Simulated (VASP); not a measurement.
# GaB4 (P-1) in VASP: relaxation of cell and atoms with PBE

Aim: the relaxation of cell and atoms of GaB4 with PBE.

Everything below comes from runs of VASP 6.6.1. Logs are shortened: lines on timing, memory, paths and dates and some standing lists are left out, and cuts for length are marked.

### Step 1. The cell of the first run

The typed cell holds 5 atoms: a = 3.091 Å, b = 3.301 Å, c = 4.380 Å, α = 78.17°, β = 72.20°, γ = 81.56°.

The cell was generated, and may not be a known phase.

### Step 2. Relaxation of cell and atoms, PBE

File INCAR:

```
SYSTEM = GaB4
PREC     = Accurate       ! precision mode
ENCUT    = 600            ! plane-wave cutoff, eV
EDIFF    = 1E-6           ! SCF threshold, eV
ISMEAR   = 0              ! smearing method
SIGMA    = 0.1            ! smearing width, eV
LREAL    = .False.        ! projectors in reciprocal space
LASPH    = .True.         ! aspherical terms in the spheres
NELM     = 60             ! most SCF steps
ALGO     = Fast           ! electronic algorithm
ISIF     = 3              ! what is computed and relaxed
LWAVE    = .False.        ! write WAVECAR
LCHARG   = .False.        ! write CHGCAR
GGA      = PE             ! functional
IBRION   = 2              ! ionic algorithm
NSW      = 100            ! ionic steps
EDIFFG   = -0.01          ! ionic threshold
```

File KPOINTS:

```
regular mesh
0
Gamma
  12 12 10
  0 0 0
```

File POSCAR:

```
GaB4
1.0
    3.0911341786      0.0000000000      0.0000000000
    0.4845045262      3.2649961227      0.0000000000
    1.3388029297      0.7089638624      4.1093691724
Ga B
1 4
Direct
    0.0000000000      0.0000000000      0.5000000000
    0.4710910444      0.4579805879      0.7151289179
    0.1000441115      0.7082849224      0.0590005460
    0.8999558885      0.2917150776      0.9409994540
    0.5289089556      0.5420194121      0.2848710821
```

Potentials or basis: VASP PAW PBE potentials, release 64 (Ga_d, B).

Launch:

```bash
cat potpaw_PBE.64/Ga_d/POTCAR potpaw_PBE.64/B/POTCAR > POTCAR
mpirun -np 1 vasp_std > vasp.out
```

OUTCAR:

```text
SYSTEM = GaB4
   PREC = Accurate
   ENCUT = 600
   EDIFF = 1E-6
   ISMEAR = 0
   LREAL = .False.
   LASPH = .True.
   NELM = 60
   ISIF = 3
   GGA = PE
   IBRION = 2
   NSW = 100
   EDIFFG = -0.01

 ion  position               nearest neighbor table
   1  0.000  0.000  0.500-   5 2.18   2 2.18   4 2.25   3 2.25   2 2.36   5 2.36   5 2.45   2 2.45
                             4 2.53   3 2.53
   2  0.471  0.458  0.715-   5 1.80   4 1.84   4 1.84   3 1.86   1 2.18   1 2.36   1 2.45
   3  0.100  0.708  0.059-   4 1.81   5 1.84   5 1.84   2 1.86   4 1.95   1 2.25   1 2.53
   4  0.900  0.292  0.941-   3 1.81   2 1.84   2 1.84   5 1.86   3 1.95   1 2.25   1 2.53
   5  0.529  0.542  0.285-   2 1.80   3 1.84   3 1.84   4 1.86   1 2.18   1 2.36   1 2.45

  LATTYP: Found a triclinic cell.
 ALAT       =     3.3007490540
 B/A-ratio  =     1.2657382624
 C/A-ratio  =     2.2839162680
 COS(alpha) =     0.0052335866
 COS(beta)  =     0.6171260062
 COS(gamma) =     0.6814485162

  Lattice vectors:

 A1 = (   0.4845045262,   3.2649961227,   0.0000000000)
 A2 = (  -2.6066296524,   3.2649961227,   0.0000000000)
 A3 = (   4.9144416345,   3.9739599851,   4.1093691724)

Analysis of symmetry for initial positions (statically):
=====================================================================
 Subroutine PRICEL returns:
 Original cell was already a primitive cell.

 Routine SETGRP: Setting up the symmetry group for a
 triclinic supercell.

 Subroutine GETGRP returns: Found  2 space group operations
 (whereof  2 operations were pure point group operations)
 out of a pool of  2 trial point group operations.

The static configuration has the point symmetry S_2 .

Analysis of symmetry for dynamics (positions and initial velocities):
=====================================================================
 Subroutine PRICEL returns:
 Original cell was already a primitive cell.

 Routine SETGRP: Setting up the symmetry group for a
 triclinic supercell.

 Subroutine GETGRP returns: Found  2 space group operations
 (whereof  2 operations were pure point group operations)
 out of a pool of  2 trial point group operations.

The dynamic configuration has the point symmetry S_2 .

 Subroutine INISYM returns: Found  2 space group operations
 (whereof  2 operations are pure point group operations),
 and found     1 'primitive' translations

----------------------------------------------------------------------------------------

                                     Primitive cell

  volume of cell :      41.4740

  direct lattice vectors                    reciprocal lattice vectors
     3.091134179  0.000000000  0.000000000     0.323505853 -0.048006198 -0.097113671
     0.484504526  3.264996123  0.000000000     0.000000000  0.306279077 -0.052840421
     1.338802930  0.708963862  4.109369172     0.000000000  0.000000000  0.243346353

  length of vectors
     3.091134179  3.300749054  4.379718945     0.341162274  0.310803770  0.243346353

  position of ions in fractional coordinates (direct lattice)
     0.000000000  1.000000000  0.500000000
     0.471091044  0.457980588  0.715128918
     0.100044111  0.708284922  0.059000546
     0.899955889  0.291715078  0.940999454
     0.528908956  0.542019412  0.284871082

  ion indices of the primitive-cell ions
   primitive index   ion index
                 1           1
                 2           2
                 3           3
                 4           4
                 5           5

----------------------------------------------------------------------------------------

 KPOINTS: regular mesh

Automatic generation of k-mesh.
 Grid dimensions read from file:
 generate k-points for:   12   12   10

 Generating k-lattice:

  Cartesian coordinates                     Fractional coordinates (reciprocal lattice)
     0.026958821 -0.004000516 -0.008092806     0.083333333  0.000000000  0.000000000
     0.000000000  0.025523256 -0.004403368     0.000000000  0.083333333  0.000000000
     0.000000000  0.000000000  0.024334635     0.000000000  0.000000000  0.100000000

  Length of vectors
     0.028430189  0.025900314  0.024334635

  Shift w.r.t. Gamma in fractional coordinates (k-lattice)
     0.000000000  0.000000000  0.000000000

 Subroutine IBZKPT returns following result:
 ===========================================

 Found    724 irreducible k-points:

 Following reciprocal coordinates:
            Coordinates               Weight
  0.000000  0.000000  0.000000      1.000000
  0.083333  0.000000  0.000000      2.000000
  0.166667  0.000000  0.000000      2.000000
  0.250000  0.000000  0.000000      2.000000
  0.333333  0.000000  0.000000      2.000000
  0.416667  0.000000  0.000000      2.000000
[... 16 lines left out ...]
  0.250000  0.166667  0.000000      2.000000
  0.333333  0.166667  0.000000      2.000000
 [... further k-points ...]
   k-points           NKPTS =    724   k-points in BZ     NKDIM =    724   number of bands    NBANDS=     16
   number of dos      NEDOS =    301   number of ions     NIONS =      5
   total plane-waves  NPLWV =  28224
   dimension x,y,z NGX =    28 NGY =   28 NGZ =   36
   dimension x,y,z NGXF=    56 NGYF=   56 NGZF=   72
   ions per type =               1   4
   NGX,Y,Z   is equivalent  to a cutoff of  15.06, 14.10, 13.66 a.u.
   NGXF,Y,Z  is equivalent  to a cutoff of  30.12, 28.21, 27.33 a.u.
 SYSTEM =  GaB4
   PREC   = accura    normal or accurate (medium, high low for compatibility)
   ISTART =      0    job   : 0-new  1-cont  2-samecut
   ICHARG =      2    charge: 1-file 2-atom 10-const
   ISPIN  =      1    spin polarized calculation?
   LNONCOLLINEAR =      F non collinear calculations
   LSORBIT =      F    spin-orbit coupling
   LASPH  =      T    aspherical Exc in radial PAW
   ENCUT  =  600.0 eV  44.10 Ry    6.64 a.u.   6.17  6.59  8.75*2*pi/ulx,y,z
   NELM   =     60;   NELMIN=  2; NELMDL= -5     # of ELM steps
   EDIFF  = 0.1E-05   stopping-criterion for ELM
   LREAL  =      F    real-space projection
   EDIFFG = -.1E-01   stopping-criterion for IOM
   NSW    =    100    number of steps for IOM
   IBRION =      2    ionic relax: 0-MD 1-quasi-New 2-CG
   NFREE  =      1    steps in history (QN), initial steepest desc. (CG)
   ISIF   =      3    stress and relaxation
   ISYM   =      2    0-nonsym 1-usesym 2-fastsym
   POTIM  = 0.5000    time-step for ionic-motion
   TEBEG  =    0.0;   TEEND  =   0.0 temperature during run
   PSTRESS=    0.0 pullay stress
   NELECT =      25.0000    total number of electrons
   NUPDOWN=      -1.0000    fix difference up-down
   EMIN   =  10.00;   EMAX   =-10.00  energy-range for DOS
   EFERMI =   0.00;   METHOD = LEGACY
   ISMEAR =     0;   SIGMA  =   0.10  broadening in eV -4-tet -1-fermi 0-gaus
   EFERMI_NEDOS =   21; number of points for ismear=-14 and -15
   IALGO  =     68    algorithm
   IMIX   =      4    mixing-type and parameters
     AMIX     =   0.40;   BMIX     =  1.00
     AMIX_MAG =   1.60;   BMIX_MAG =  1.00
  volume/ion in A,a.u.               =       8.29        55.98
  Fermi-wavevector in a.u.,A,eV,Ry     =   1.382917  2.613335 26.020609  1.912461
  Thomas-Fermi vector in A             =   2.507564
   LORBIT       =      0    0 simple, 1 ext, 2 COOP (PROOUT), +10 PAW based schemes
   GGA     = PE    functional components
   LHFCALC =     F    Hartree Fock is set to
   AEXX    =    0.0000 exact exchange contribution
   IVDW    =     0    specifies the selected vdW correction
   LEPSILON=     F    determine dielectric tensor
   LRPA    =     F    only Hartree local field effects (RPA)
 conjugate gradient relaxation of ions
 non-spin polarized calculation
 RMM-DIIS sequential band-by-band and
 Gauss-broadening in eV      SIGMA  =   0.10
  energy-cutoff  :      600.00
  volume of cell :       41.47
 maximum number of plane-waves:      1400
 NGX is ok and might be reduce to    28

--------------------------------------- Ionic step        1  -------------------------------------------

 number of electron      24.9999998 magnetization

 Free energy of the ion-electron system (eV)
  ---------------------------------------------------
  ext. energy  EPLUGINS =         0.00000000
  ---------------------------------------------------
  free energy    TOTEN  =       -27.10922053 eV

  energy without entropy =      -27.10510037  energy(sigma->0) =      -27.10716045

------------------------ aborting loop because EDIFF is reached ----------------------------------------

  FORCE on cell =-STRESS in cart. coord.  units (eV):
  Direction    XX          YY          ZZ          XY          YZ          ZX
  --------------------------------------------------------------------------------------
  -------------------------------------------------------------------------------------
  Total        0.3120233      0.0288689     -0.0576059      0.0372139     -0.0993289      0.1573484
  in kB       12.0537440      1.1152322     -2.2253698      1.4376065     -3.8371638      6.0785120
  external PRESSURE =       3.6478688 kB  Pullay stress =       0.0000000 kB
[... 219 lines left out ...]
  energy  without entropy=      -27.1063132242  energy(sigma->0) =      -27.10826775

--------------------------------------- Ionic step        7  -------------------------------------------

 number of electron      24.9999999 magnetization

 Free energy of the ion-electron system (eV)
  ---------------------------------------------------
  ext. energy  EPLUGINS =         0.00000000
  ---------------------------------------------------
  free energy    TOTEN  =       -27.11026669 eV

  energy without entropy =      -27.10635376  energy(sigma->0) =      -27.10831023

 E-fermi :   7.8208     XC(G=0): -12.2818

 val. band max:        7.8186208255   @ k =  -0.3333   0.2500   0.3000
 cond. band min:       7.8265777390   @ k =   0.0833   0.2500   0.0000
 fundamental gap:      0.0079569135
 Fermi energy:         7.8207707001

 k-point     1 :       0.0000    0.0000    0.0000
  band No.  band energies     occupation
      1      -7.9359      2.00000
      2      -7.7425      2.00000
      3      -7.6612      2.00000
      4      -7.6437      2.00000
      5      -7.5427      2.00000
      6      -7.4372      2.00000
[... 8 lines left out ...]
     15      10.1919      0.00000
     16      11.5783      0.00000
[... 420 lines left out ...]
  band No.  band energies     occupation
      1      -7.7471      2.00000
      2      -7.7256      2.00000
      3      -7.6681      2.00000
      4      -7.6071      2.00000
      5      -7.5690      2.00000
      6      -5.8331      2.00000
[... 8 lines left out ...]
     15      11.1013      0.00000
     16      12.2718      0.00000

 [... further k-points ...]

------------------------ aborting loop because EDIFF is reached ----------------------------------------

  FORCE on cell =-STRESS in cart. coord.  units (eV):
  Direction    XX          YY          ZZ          XY          YZ          ZX
  --------------------------------------------------------------------------------------
  -------------------------------------------------------------------------------------
  Total        0.0075183      0.0052869      0.0149978      0.0071061     -0.0003878     -0.0030099
  in kB        0.2898281      0.2038071      0.5781599      0.2739390     -0.0149513     -0.1160297
  external PRESSURE =       0.3572650 kB  Pullay stress =       0.0000000 kB
[... 20 lines left out ...]
  FREE ENERGIE OF THE ION-ELECTRON SYSTEM (eV)
  ---------------------------------------------------
  free  energy   TOTEN  =       -27.1102666891 eV

  energy  without entropy=      -27.1063537633  energy(sigma->0) =      -27.10831023

 reached required accuracy - stopping structural energy minimisation
```

Wall time 37 min (1 thread of Oxide Virtual Turin-like, shared host); peak memory 0.62 GiB.

Results:

- Free energy: -27.1103 eV
- Relaxed volume: 8.31 Å³/atom
- Relaxed cell: a = 3.100 Å, b = 3.301 Å, c = 4.381 Å, α = 78.30°, β = 71.94°, γ = 81.43°
- Space group after relaxing (to 0.1 Å): P-1 (No. 2)
- Energy gained by relaxing: 0.2 meV/atom
- Ionic steps: 7
- Pressure after relaxing: 0.0 GPa
- Largest force after relaxing: 0.007 eV/Å
- Band gap on the k mesh: zero (an odd number of electrons rules out a gap without spin polarisation)

Forces in eV/Å, atoms in the order of the input:
```
Ga   0.000  0.000  0.000
B    0.001  0.005  0.004
B    0.000  0.002  0.003
B    0.000 -0.002 -0.003
B   -0.001 -0.005 -0.004
```

Step by step:
```
step  energy change (eV)  largest force (eV/Å)  pressure (GPa)  volume (Å³)
   1              0.0000                0.0268            0.36        41.47
   2             -0.0009                0.0307           -0.12        41.59
   3             -0.0009                0.0305           -0.14        41.59
   4             -0.0010                0.0144            0.11        41.56
   5             -0.0010                0.0140            0.11        41.55
   6             -0.0010                0.0138            0.08        41.55
   7             -0.0010                0.0069            0.04        41.56
```

Final structure:
```xyz
5
Lattice="3.1003 0.0029 0.0052 0.4890 3.2648 -0.0052 1.3504 0.7025 4.1077" Properties=species:S:1:pos:R:3 pbc="T T T"
Ga    3.7755    0.3541    2.0591
B     2.6522    2.0004    2.9370
B     0.7336    2.3550    0.2375
B     4.2061    1.6151    3.8703
B     2.2874    1.9698    1.1708
```

Levels at points of the mesh, in eV from the Fermi level:
| k point | band 8 | band 9 | band 10 | band 11 | band 12 | band 13 | band 14 | band 15 | band 16 |
| --- | --- | --- | --- | --- | --- | --- | --- | --- | --- |
| (0.00, 0.00, 0.00) | -8.21 | -4.04 | -3.80 | -2.45 | -2.23 | 1.43 | 2.15 | 2.37 | 3.76 |
| (0.50, 0.00, 0.00) | -7.90 | -6.99 | -4.33 | -2.71 | -0.88 | 0.55 | 1.61 | 2.40 | 4.08 |
| (0.00, 0.50, 0.00) | -7.79 | -6.06 | -3.73 | -2.45 | -2.30 | -1.42 | 3.02 | 3.55 | 5.36 |
| (0.50, 0.50, 0.00) | -7.70 | -7.09 | -6.70 | -6.41 | -2.65 | -1.54 | 0.76 | 2.09 | 4.34 |
| (0.00, 0.00, 0.50) | -5.07 | -3.66 | -2.53 | -1.69 | -0.93 | -0.55 | 2.62 | 2.64 | 4.71 |
| (0.50, 0.00, 0.50) | -8.67 | -8.47 | -3.83 | -1.66 | -1.45 | 1.02 | 2.54 | 3.68 | 5.11 |
| (0.00, 0.50, 0.50) | -9.08 | -9.04 | -3.41 | -1.54 | -0.67 | 2.29 | 2.42 | 4.94 | 5.28 |
| (0.50, 0.50, 0.50) | -7.51 | -6.83 | -6.70 | -4.93 | -3.97 | -3.11 | -1.17 | 3.36 | 6.49 |

Caveat: an odd number of electrons without spin polarisation forces a metal; a magnetic or distorted state may lie lower.
